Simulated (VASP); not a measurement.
# Al (I4/mmm) in VASP: further runs, part 2 of 3

VASP 6.6.1. The steps go on from the part before.

## (3) Single point, r2SCAN (strain +0.040 along x and y, -0.080 along z)

POSCAR reads:

```
Al
1.0
    0.0000000000      2.1049392000      1.8620616000
    2.1049392000      0.0000000000      1.8620616000
    2.1049392000      2.1049392000      0.0000000000
Al
1
Direct
    0.0000000000      0.0000000000      0.0000000000
```

INCAR.step1 reads:

```
  ALGO = Normal
  EDIFF = 1E-4
  ENCUT = 520
  GGA = PE
  ISMEAR = 0
  LASPH = T
  LCHARG = F
  LREAL = F
  LWAVE = T
  NBANDS = 8
  NELM = 60
  PREC = Accurate
  SIGMA = 0.15
```

INCAR.step2 reads:

```
  ALGO = Normal
  EDIFF = 1E-6
  ENCUT = 520
  ISIF = 2
  ISMEAR = 0
  ISTART = 1
  LASPH = T
  LCHARG = F
  LMIXTAU = T
  LREAL = F
  LWAVE = F
  METAGGA = R2SCAN
  NBANDS = 8
  NELM = 60
  PREC = Accurate
  SIGMA = 0.15
```

KPOINTS reads:

```
k-points
0
Gamma
  20 20 20
```

Potentials or basis: VASP PAW PBE potentials, release 64 (Al).

Started as:

```sh
$ cat potpaw_PBE.64/Al/POTCAR > POTCAR
$ cp INCAR.step1 INCAR
$ mpirun -np 1 vasp_std > vasp.out
$ cp INCAR.step2 INCAR
$ mpirun -np 1 vasp_std > vasp.out
```

OUTCAR:

```text
EDIFF = 1E-6
   ENCUT = 520
   ISIF = 2
   ISMEAR = 0
   ISTART = 1
   LASPH = T
   LREAL = F
   METAGGA = R2SCAN
   NELM = 60
   PREC = Accurate

 ion  position               nearest neighbor table
   1  0.000  0.000  0.000-

  LATTYP: Found a body centered tetragonal cell.
 ALAT       =     2.9768335646
 C/A-ratio  =     1.2510350744

  Lattice vectors:

 A1 = (   0.0000000000,  -2.1049392000,  -1.8620616000)
 A2 = (   0.0000000000,   2.1049392000,  -1.8620616000)
 A3 = (   2.1049392000,   0.0000000000,   1.8620616000)

Analysis of symmetry for initial positions (statically):
=====================================================================
 Subroutine PRICEL returns:
 Original cell was already a primitive cell.

 Routine SETGRP: Setting up the symmetry group for a
 body centered tetragonal supercell.

 Subroutine GETGRP returns: Found 16 space group operations
 (whereof 16 operations were pure point group operations)
 out of a pool of 16 trial point group operations.

The static configuration has the point symmetry D_4h.

Analysis of symmetry for dynamics (positions and initial velocities):
=====================================================================
 Subroutine PRICEL returns:
 Original cell was already a primitive cell.

 Routine SETGRP: Setting up the symmetry group for a
 body centered tetragonal supercell.

 Subroutine GETGRP returns: Found 16 space group operations
 (whereof 16 operations were pure point group operations)
 out of a pool of 16 trial point group operations.

The dynamic configuration has the point symmetry D_4h.

 Subroutine INISYM returns: Found 16 space group operations
 (whereof 16 operations are pure point group operations),
 and found     1 'primitive' translations

----------------------------------------------------------------------------------------

                                     Primitive cell

  volume of cell :      16.5007

  direct lattice vectors                    reciprocal lattice vectors
     0.000000000  2.104939200  1.862061600    -0.237536552  0.237536552  0.268519581
     2.104939200  0.000000000  1.862061600     0.237536552 -0.237536552  0.268519581
     2.104939200  2.104939200  0.000000000     0.237536552  0.237536552 -0.268519581

  length of vectors
     2.810345608  2.810345608  2.976833565     0.430058127  0.430058127  0.430058127

  position of ions in fractional coordinates (direct lattice)
     0.000000000  0.000000000  0.000000000

  ion indices of the primitive-cell ions
   primitive index   ion index
                 1           1

----------------------------------------------------------------------------------------

 KPOINTS: k-points

Automatic generation of k-mesh.
 Grid dimensions read from file:
 generate k-points for:   20   20   20

 Generating k-lattice:

  Cartesian coordinates                     Fractional coordinates (reciprocal lattice)
    -0.011876828  0.011876828  0.013425979     0.050000000  0.000000000  0.000000000
     0.011876828 -0.011876828  0.013425979     0.000000000  0.050000000  0.000000000
     0.011876828  0.011876828 -0.013425979     0.000000000  0.000000000  0.050000000

  Length of vectors
     0.021502906  0.021502906  0.021502906

  Shift w.r.t. Gamma in fractional coordinates (k-lattice)
     0.000000000  0.000000000  0.000000000

 Subroutine IBZKPT returns following result:
 ===========================================

 Found    641 irreducible k-points:

 Following reciprocal coordinates:
            Coordinates               Weight
  0.000000  0.000000  0.000000      1.000000
  0.050000  0.000000  0.000000      8.000000
  0.100000 -0.000000  0.000000      8.000000
  0.150000  0.000000  0.000000      8.000000
  0.200000 -0.000000  0.000000      8.000000
  0.250000 -0.000000  0.000000      8.000000
[... 16 lines left out ...]
 -0.400000  0.050000  0.000000      8.000000
 -0.350000  0.050000  0.000000      8.000000
 [... further k-points ...]
   k-points           NKPTS =    641   k-points in BZ     NKDIM =    641   number of bands    NBANDS=      8
   number of dos      NEDOS =    301   number of ions     NIONS =      1
   total plane-waves  NPLWV =  13824
   dimension x,y,z NGX =    24 NGY =   24 NGZ =   24
   dimension x,y,z NGXF=    48 NGYF=   48 NGZF=   48
   ions per type =               1
   NGX,Y,Z   is equivalent  to a cutoff of  14.20, 14.20, 13.40 a.u.
   NGXF,Y,Z  is equivalent  to a cutoff of  28.39, 28.39, 26.81 a.u.
 SYSTEM =  unknown system
   PREC   = accura    normal or accurate (medium, high low for compatibility)
   ISTART =      1    job   : 0-new  1-cont  2-samecut
   ICHARG =      0    charge: 1-file 2-atom 10-const
   ISPIN  =      1    spin polarized calculation?
   LNONCOLLINEAR =      F non collinear calculations
   LSORBIT =      F    spin-orbit coupling
   LASPH  =      T    aspherical Exc in radial PAW
   ENCUT  =  520.0 eV  38.22 Ry    6.18 a.u.   5.23  5.23  5.53*2*pi/ulx,y,z
   NELM   =     60;   NELMIN=  2; NELMDL=  0     # of ELM steps
   EDIFF  = 0.1E-05   stopping-criterion for ELM
   LREAL  =      F    real-space projection
   EDIFFG = 0.1E-04   stopping-criterion for IOM
   NSW    =      0    number of steps for IOM
   IBRION =     -1    ionic relax: 0-MD 1-quasi-New 2-CG
   NFREE  =      0    steps in history (QN), initial steepest desc. (CG)
   ISIF   =      2    stress and relaxation
   ISYM   =      2    0-nonsym 1-usesym 2-fastsym
   POTIM  = 0.5000    time-step for ionic-motion
   TEBEG  =    0.0;   TEEND  =   0.0 temperature during run
   PSTRESS=    0.0 pullay stress
   NELECT =       3.0000    total number of electrons
   NUPDOWN=      -1.0000    fix difference up-down
   EMIN   =  10.00;   EMAX   =-10.00  energy-range for DOS
   EFERMI =   0.00;   METHOD = LEGACY
   ISMEAR =     0;   SIGMA  =   0.15  broadening in eV -4-tet -1-fermi 0-gaus
   EFERMI_NEDOS =   21; number of points for ismear=-14 and -15
   IALGO  =     38    algorithm
   IMIX   =      4    mixing-type and parameters
     AMIX     =   0.40;   BMIX     =  1.00
     AMIX_MAG =   1.60;   BMIX_MAG =  1.00
  volume/ion in A,a.u.               =      16.50       111.35
  Fermi-wavevector in a.u.,A,eV,Ry     =   0.927429  1.752587 11.702715  0.860125
  Thomas-Fermi vector in A             =   2.053498
   LORBIT       =      0    0 simple, 1 ext, 2 COOP (PROOUT), +10 PAW based schemes
   METAGGA = R2SCAN    functional components
   LHFCALC =     F    Hartree Fock is set to
   AEXX    =    0.0000 exact exchange contribution
   IVDW    =     0    specifies the selected vdW correction
   LEPSILON=     F    determine dielectric tensor
   LRPA    =     F    only Hartree local field effects (RPA)
 non-spin polarized calculation
 Gauss-broadening in eV      SIGMA  =   0.15
  energy-cutoff  :      520.00
  volume of cell :       16.50
 maximum number of plane-waves:       463
 NGX is ok and might be reduce to    24

 number of electron       3.0000000 magnetization

 Free energy of the ion-electron system (eV)
  ---------------------------------------------------
  ext. energy  EPLUGINS =         0.00000000
  ---------------------------------------------------
  free energy    TOTEN  =        -6.70453842 eV

  energy without entropy =       -6.70087207  energy(sigma->0) =       -6.70270524

 E-fermi :   8.0014     XC(G=0): -10.9118

 val. band max:        7.9836519003   @ k =  -0.4500   0.3000   0.2500
 cond. band min:       8.0016817041   @ k =   0.5000   0.1000   0.2500
 fundamental gap:      0.0180298038
 Fermi energy:         8.0013771526

 k-point     1 :       0.0000    0.0000    0.0000
  band No.  band energies     occupation
      1      -3.8256      2.00000
      2      21.1165      0.00000
      3      21.1165      0.00000
      4      22.4330      0.00000
      5      23.0823      0.00000
      6      23.5060      0.00000
      7      23.5060      0.00000
      8      25.6449      0.00000
[... 243 lines left out ...]
 k-point    24 :      -0.3500    0.0500    0.0000
  band No.  band energies     occupation
      1      -0.0103      2.00000
      2       7.7220      1.99157
      3      18.8992      0.00000
      4      19.7395      0.00000
      5      19.7615      0.00000
      6      21.1546      0.00000
      7      23.6392      0.00000
      8      30.0868      0.00000

 [... further k-points ...]
[... 5 lines left out ...]
  --------------------------------------------------------------------------------------
  -------------------------------------------------------------------------------------
  Total       -0.4983563     -0.4983563      0.2372629      0.0000000      0.0000000      0.0000000
  in kB      -48.3890824    -48.3890824     23.0376041      0.0000000      0.0000000      0.0000000
  external PRESSURE =     -24.5801869 kB  Pullay stress =       0.0000000 kB

 VOLUME and BASIS-vectors are now :
 -----------------------------------------------------------------------------
  energy-cutoff  :      520.00
  volume of cell :       16.50
      direct lattice vectors                 reciprocal lattice vectors
     0.000000000  2.104939200  1.862061600    -0.237536552  0.237536552  0.268519581
     2.104939200  0.000000000  1.862061600     0.237536552 -0.237536552  0.268519581
     2.104939200  2.104939200  0.000000000     0.237536552  0.237536552 -0.268519581

 POSITION                                       TOTAL-FORCE (eV/Angst)
 -----------------------------------------------------------------------------------
      0.00000      0.00000      0.00000         0.000000     -0.000000      0.000000
 -----------------------------------------------------------------------------------
    total drift:                               -0.000000     -0.000000     -0.000000

  FREE ENERGIE OF THE ION-ELECTRON SYSTEM (eV)
  ---------------------------------------------------
  free  energy   TOTEN  =        -6.7045384188 eV

  energy  without entropy=       -6.7008720658  energy(sigma->0) =       -6.70270524
```

Run time: 3.1 min. Hardware: 1 thread of AMD EPYC 9R45 (Zen 5), shared host; peak memory 0.17 GiB.

Results:

| Item | Value |
| --- | --- |
| Free energy | -6.7045 eV |
| Pressure | -2.5 GPa |
| Band gap on the k mesh | zero (an odd number of electrons rules out a gap without spin polarisation) |

Levels at points of the mesh, in eV from the Fermi level:
| k point | band 1 | band 2 | band 3 | band 4 |
| --- | --- | --- | --- | --- |
| (0.00, 0.00, 0.00) | -11.83 | 13.12 | 13.12 | 14.43 |
| (0.50, 0.00, 0.00) | -4.95 | -4.45 | 10.72 | 10.85 |
| (0.50, 0.50, 0.00) | -1.68 | 0.14 | 4.48 | 4.48 |
| (0.50, 0.00, 0.50) | -3.75 | -2.49 | 6.20 | 6.60 |

Caveat: the cell differs from its parent crystal (strain +0.040 along x and y, -0.080 along z); the stress differs along the axes, from -5 to 2 GPa; the PAW data sets were made with another functional, which shifts forces and pressure a little.

[end of part 2 of 3]

The gap in the log of VASP goes by the Fermi energy; the results here count the filled bands.